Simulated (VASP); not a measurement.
# W4S in VASP: relaxation of the atoms with PBE

Aim: the relaxation of the atoms of W4S with PBE.

All numbers are computed with VASP 6.6.1; they aren't measurements. Logs are shortened: lines on timing, memory, paths and dates and some standing lists are left out, and cuts for length are marked.

## 1. The cell of the first run

The cell holds a slab with vacuum, 5 atoms: a = 3.184 Å, b = 3.184 Å, c = 20.143 Å, α = 90.00°, β = 90.00°, γ = 90.00°.

## 2. Relaxation of the atoms, PBE

INCAR reads:

```
ALGO = Fast
DIPOL = 0.5 0.5 0.360
EDIFF = 1E-6
EDIFFG = -0.025
ENCUT = 520
GGA = PE
IBRION = 2
IDIPOL = 3
ISIF = 2
ISMEAR = 0
LASPH = T
LCHARG = F
LDIPOL = T
LREAL = F
LWAVE = F
NELM = 60
NSW = 36
PREC = Accurate
SIGMA = 0.1
```

KPOINTS reads:

```
k-points
0
Gamma
  8 8 1
```

POSCAR reads:

```
W4S
1.0
    3.1836991688      0.0000000000      0.0000000000
    0.0000000000      3.1836991688      0.0000000000
    0.0000000000      0.0000000000     20.1425775749
W S
4 1
Selective dynamics
Direct
    0.5000000000      0.5000000000      0.1985843165  F F F
    0.0000000000      0.0000000000      0.2776134069  F F F
    0.5000000000      0.5000000000      0.3599451800  F F F
    0.0000000000      0.0000000000      0.4290700901  F F F
    0.0000000000      0.1250000000      0.5365772449  F F T
```

Potentials or basis: VASP PAW PBE potentials, release 64 (W_sv, S).

On the command line:

```sh
$ cat potpaw_PBE.64/W_sv/POTCAR potpaw_PBE.64/S/POTCAR > POTCAR
$ mpirun -np 1 vasp_std > vasp.out
```

OUTCAR:

```text
EDIFF = 1E-6
   EDIFFG = -0.025
   ENCUT = 520
   GGA = PE
   IBRION = 2
   ISIF = 2
   ISMEAR = 0
   LASPH = T
   LREAL = F
   NELM = 60
   NSW = 36
   PREC = Accurate

 ion  position               nearest neighbor table
   1  0.500  0.500  0.199-   2 2.76   2 2.76   2 2.76   2 2.76   3 3.25
   2  0.000  0.000  0.278-   1 2.76   1 2.76   1 2.76   1 2.76   3 2.80   3 2.80   3 2.80   3 2.80
                             4 3.05
   3  0.500  0.500  0.360-   4 2.65   4 2.65   4 2.65   4 2.65   2 2.80   2 2.80   2 2.80   2 2.80
                             1 3.25
   4  0.000  0.000  0.429-   5 2.20   3 2.65   3 2.65   3 2.65   3 2.65   2 3.05
   5  0.000  0.125  0.537-   4 2.20

  LATTYP: Found a simple tetragonal cell.
 ALAT       =     3.1836991688
 C/A-ratio  =     6.3267841925

  Lattice vectors:

 A1 = (   3.1836991688,   0.0000000000,   0.0000000000)
 A2 = (   0.0000000000,   3.1836991688,   0.0000000000)
 A3 = (   0.0000000000,   0.0000000000,  20.1425775749)

Analysis of symmetry for initial positions (statically):
=====================================================================
 Subroutine PRICEL returns:
 Original cell was already a primitive cell.

 Routine SETGRP: Setting up the symmetry group for a
 simple tetragonal supercell.

 Subroutine GETGRP returns: Found  2 space group operations
 (whereof  2 operations were pure point group operations)
 out of a pool of 16 trial point group operations.

The static configuration has the point symmetry C_1h.

Analysis of symmetry for dynamics (positions and initial velocities):
=====================================================================
 Subroutine PRICEL returns:
 Original cell was already a primitive cell.

 Routine SETGRP: Setting up the symmetry group for a
 simple tetragonal supercell.

 Subroutine GETGRP returns: Found  2 space group operations
 (whereof  2 operations were pure point group operations)
 out of a pool of 16 trial point group operations.

The dynamic configuration has the point symmetry C_1h.

Analysis of constrained symmetry for selective dynamics:
=====================================================================
 Subroutine PRICEL returns:
 Original cell was already a primitive cell.

 Routine SETGRP: Setting up the symmetry group for a
 simple tetragonal supercell.

 Subroutine GETGRP returns: Found  2 space group operations
 (whereof  2 operations were pure point group operations)
 out of a pool of 16 trial point group operations.

The constrained configuration has the point symmetry C_1h.

 Subroutine INISYM returns: Found  2 space group operations
 (whereof  2 operations are pure point group operations),
 and found     1 'primitive' translations

----------------------------------------------------------------------------------------

                                     Primitive cell

  volume of cell :     204.1640

  direct lattice vectors                    reciprocal lattice vectors
     3.183699169  0.000000000  0.000000000     0.314100029  0.000000000  0.000000000
     0.000000000  3.183699169  0.000000000     0.000000000  0.314100029  0.000000000
     0.000000000  0.000000000 20.142577575     0.000000000  0.000000000  0.049646079

  length of vectors
     3.183699169  3.183699169 20.142577575     0.314100029  0.314100029  0.049646079

  position of ions in fractional coordinates (direct lattice)
     0.500000000  0.500000000  0.198584317
     0.000000000  0.000000000  0.277613407
     0.500000000  0.500000000  0.359945180
     0.000000000  0.000000000  0.429070090
     0.000000000  0.125000000  0.536577245

  ion indices of the primitive-cell ions
   primitive index   ion index
                 1           1
                 2           2
                 3           3
                 4           4
                 5           5

----------------------------------------------------------------------------------------

 KPOINTS: k-points

Automatic generation of k-mesh.
 Grid dimensions read from file:
 generate k-points for:    8    8    1

 Generating k-lattice:

  Cartesian coordinates                     Fractional coordinates (reciprocal lattice)
     0.039262504  0.000000000  0.000000000     0.125000000  0.000000000  0.000000000
     0.000000000  0.039262504  0.000000000     0.000000000  0.125000000  0.000000000
     0.000000000  0.000000000  0.049646079     0.000000000  0.000000000  1.000000000

  Length of vectors
     0.039262504  0.039262504  0.049646079

  Shift w.r.t. Gamma in fractional coordinates (k-lattice)
     0.000000000  0.000000000  0.000000000

 Subroutine IBZKPT returns following result:
 ===========================================

 Found     25 irreducible k-points:

 Following reciprocal coordinates:
            Coordinates               Weight
  0.000000  0.000000  0.000000      1.000000
  0.125000  0.000000  0.000000      2.000000
  0.000000  0.125000  0.000000      2.000000
  0.250000  0.000000  0.000000      2.000000
  0.000000  0.250000  0.000000      2.000000
  0.375000  0.000000  0.000000      2.000000
[... 16 lines left out ...]
  0.500000  0.375000  0.000000      2.000000
 -0.375000  0.500000  0.000000      2.000000
   k-points           NKPTS =     25   k-points in BZ     NKDIM =     25   number of bands    NBANDS=     37
   number of dos      NEDOS =    301   number of ions     NIONS =      5
   total plane-waves  NPLWV =  86400
   dimension x,y,z NGX =    24 NGY =   24 NGZ =  150
   dimension x,y,z NGXF=    48 NGYF=   48 NGZF=  300
   ions per type =               4   1
   NGX,Y,Z   is equivalent  to a cutoff of  12.53, 12.53, 12.38 a.u.
   NGXF,Y,Z  is equivalent  to a cutoff of  25.06, 25.06, 24.76 a.u.
 SYSTEM =  unknown system
   PREC   = accura    normal or accurate (medium, high low for compatibility)
   ISTART =      0    job   : 0-new  1-cont  2-samecut
   ICHARG =      2    charge: 1-file 2-atom 10-const
   ISPIN  =      1    spin polarized calculation?
   LNONCOLLINEAR =      F non collinear calculations
   LSORBIT =      F    spin-orbit coupling
   LASPH  =      T    aspherical Exc in radial PAW
   ENCUT  =  520.0 eV  38.22 Ry    6.18 a.u.   5.92  5.92 37.45*2*pi/ulx,y,z
   NELM   =     60;   NELMIN=  2; NELMDL= -5     # of ELM steps
   EDIFF  = 0.1E-05   stopping-criterion for ELM
   LREAL  =      F    real-space projection
   EDIFFG = -.3E-01   stopping-criterion for IOM
   NSW    =     36    number of steps for IOM
   IBRION =      2    ionic relax: 0-MD 1-quasi-New 2-CG
   NFREE  =      1    steps in history (QN), initial steepest desc. (CG)
   ISIF   =      2    stress and relaxation
   ISYM   =      2    0-nonsym 1-usesym 2-fastsym
   POTIM  = 0.5000    time-step for ionic-motion
   TEBEG  =    0.0;   TEEND  =   0.0 temperature during run
   PSTRESS=    0.0 pullay stress
   NELECT =      62.0000    total number of electrons
   NUPDOWN=      -1.0000    fix difference up-down
   EMIN   =  10.00;   EMAX   =-10.00  energy-range for DOS
   EFERMI =   0.00;   METHOD = LEGACY
   ISMEAR =     0;   SIGMA  =   0.10  broadening in eV -4-tet -1-fermi 0-gaus
   EFERMI_NEDOS =   21; number of points for ismear=-14 and -15
   IALGO  =     68    algorithm
   IMIX   =      4    mixing-type and parameters
     AMIX     =   0.40;   BMIX     =  1.00
     AMIX_MAG =   1.60;   BMIX_MAG =  1.00
  volume/ion in A,a.u.               =      40.83       275.55
  Fermi-wavevector in a.u.,A,eV,Ry     =   1.100388  2.079431 16.474654  1.210853
  Thomas-Fermi vector in A             =   2.236798
   LORBIT       =      0    0 simple, 1 ext, 2 COOP (PROOUT), +10 PAW based schemes
   GGA     = PE    functional components
   LHFCALC =     F    Hartree Fock is set to
   AEXX    =    0.0000 exact exchange contribution
   IVDW    =     0    specifies the selected vdW correction
   LEPSILON=     F    determine dielectric tensor
   LRPA    =     F    only Hartree local field effects (RPA)
 conjugate gradient relaxation of ions
 non-spin polarized calculation
 RMM-DIIS sequential band-by-band and
 Gauss-broadening in eV      SIGMA  =   0.10
  energy-cutoff  :      520.00
  volume of cell :      204.16
 maximum number of plane-waves:      5576
   NGX = 11   NGY = 11   NGZ = 75

 dipolmoment           0.000000      0.000000     -0.100972 electrons x Angstroem

--------------------------------------- Ionic step        1  -------------------------------------------

 number of electron      61.9999992 magnetization

 Free energy of the ion-electron system (eV)
  ---------------------------------------------------
  ext. energy  EPLUGINS =         0.00000000
  ---------------------------------------------------
  free energy    TOTEN  =       -52.07678230 eV

  energy without entropy =      -52.04780167  energy(sigma->0) =      -52.06229199

------------------------ aborting loop because EDIFF is reached ----------------------------------------

  FORCE on cell =-STRESS in cart. coord.  units (eV):
  Direction    XX          YY          ZZ          XY          YZ          ZX
  --------------------------------------------------------------------------------------
  -------------------------------------------------------------------------------------
  Total       -3.0705000     -3.4360908     -0.4253931      0.0000000      0.2019483      0.0000000
  in kB      -24.0957580    -26.9647330     -3.3382737      0.0000000      1.5847902      0.0000000
  external PRESSURE =     -18.1329216 kB  Pullay stress =       0.0000000 kB
[... 63 lines left out ...]
  energy  without entropy=      -52.0491709995  energy(sigma->0) =      -52.06357397

--------------------------------------- Ionic step        3  -------------------------------------------

 number of electron      61.9999993 magnetization

 dipolmoment           0.000000      0.000000      0.078850 electrons x Angstroem

 Free energy of the ion-electron system (eV)
  ---------------------------------------------------
  ext. energy  EPLUGINS =         0.00000000
  ---------------------------------------------------
  free energy    TOTEN  =       -52.07800256 eV

  energy without entropy =      -52.04923784  energy(sigma->0) =      -52.06362020

 E-fermi :   1.0390     XC(G=0):  -6.2502

 val. band max:        1.0360878341   @ k =   0.0000   0.1250   0.0000
 cond. band min:       1.0829110657   @ k =   0.3750   0.0000   0.0000
 fundamental gap:      0.0468232315
 Fermi energy:         1.0390233367

 k-point     1 :       0.0000    0.0000    0.0000
  band No.  band energies     occupation
      1     -72.8196      2.00000
      2     -72.7714      2.00000
      3     -72.7035      2.00000
      4     -72.5542      2.00000
      5     -37.2600      2.00000
      6     -37.2388      2.00000
[... 949 lines left out ...]
     36       3.7716      0.00000
     37       3.9147      0.00000

 [... further k-points ...]

------------------------ aborting loop because EDIFF is reached ----------------------------------------

 vacuum level on the upper side and lower side of the slab       (xc-potential included)         0.666        -0.822

  FORCE on cell =-STRESS in cart. coord.  units (eV):
  Direction    XX          YY          ZZ          XY          YZ          ZX
  --------------------------------------------------------------------------------------
  -------------------------------------------------------------------------------------
  Total       -3.0094541     -3.3461141      0.0601393      0.0000000      0.2730012      0.0000000
  in kB      -23.6167000    -26.2586407      0.4719437      0.0000000      2.1423775      0.0000000
  external PRESSURE =     -16.4677990 kB  Pullay stress =       0.0000000 kB

 VOLUME and BASIS-vectors are now :
 -----------------------------------------------------------------------------
  energy-cutoff  :      520.00
  volume of cell :      204.16
      direct lattice vectors                 reciprocal lattice vectors
     3.183699169  0.000000000  0.000000000     0.314100029  0.000000000  0.000000000
     0.000000000  3.183699169  0.000000000     0.000000000  0.314100029  0.000000000
     0.000000000  0.000000000 20.142577575     0.000000000  0.000000000  0.049646079
[... 11 lines left out ...]
  FREE ENERGIE OF THE ION-ELECTRON SYSTEM (eV)
  ---------------------------------------------------
  free  energy   TOTEN  =       -52.0780025626 eV

  energy  without entropy=      -52.0492378352  energy(sigma->0) =      -52.06362020

 reached required accuracy - stopping structural energy minimisation

 vacuum level on the upper side and lower side of the slab         6.639         5.141
```

Run time: 11 min. Hardware: 1 thread of Oxide Virtual Turin-like, shared host; peak memory 0.33 GiB.

What came out:

```yaml
Free_energy: -52.0780 eV
Energy_gained_by_relaxing: 0.2 meV/atom
Ionic_steps: 3
Band_gap_on_the_k_mesh: zero (bands 31 and 32 overlap by 2.03 eV)
```

The path:
```
step  energy change (eV)  largest force on free atoms (eV/Å)  pressure (GPa)
   1              0.0000                              0.2065           -1.81
   2             -0.0012                              0.0281           -1.67
   3             -0.0012                              0.0051           -1.65
```

Final structure:
```
W S
1.0
     3.18370    0.00000    0.00000
     0.00000    3.18370    0.00000
     0.00000    0.00000   20.14258
W S
4 1
Direct
  0.50000 0.50000 0.19858
  0.00000 0.00000 0.27761
  0.50000 0.50000 0.35995
  0.00000 0.00000 0.42907
  0.00000 0.12500 0.53601
```

Levels at points of the mesh, in eV from the Fermi level:
| k point | band 27 | band 28 | band 29 | band 30 | band 31 | band 32 | band 33 | band 34 | band 35 | band 36 |
| --- | --- | --- | --- | --- | --- | --- | --- | --- | --- | --- |
| (0.00, 0.00, 0.00) | -0.70 | -0.69 | -0.63 | -0.53 | -0.18 | 0.36 | 0.36 | 0.83 | 1.46 | 1.75 |
| (0.50, 0.00, 0.00) | -1.57 | -0.78 | -0.69 | -0.08 | 0.40 | 0.56 | 0.63 | 0.98 | 1.88 | 2.42 |
| (0.00, 0.50, 0.00) | -1.56 | -0.85 | -0.68 | -0.05 | 0.43 | 0.55 | 0.64 | 1.03 | 1.95 | 2.38 |
| (0.50, 0.50, 0.00) | -2.11 | -1.82 | -0.96 | -0.81 | 1.92 | 1.98 | 2.03 | 2.70 | 2.79 | 2.95 |

Caveat: spin-orbit coupling is left out, which moves the levels of the heavy elements.
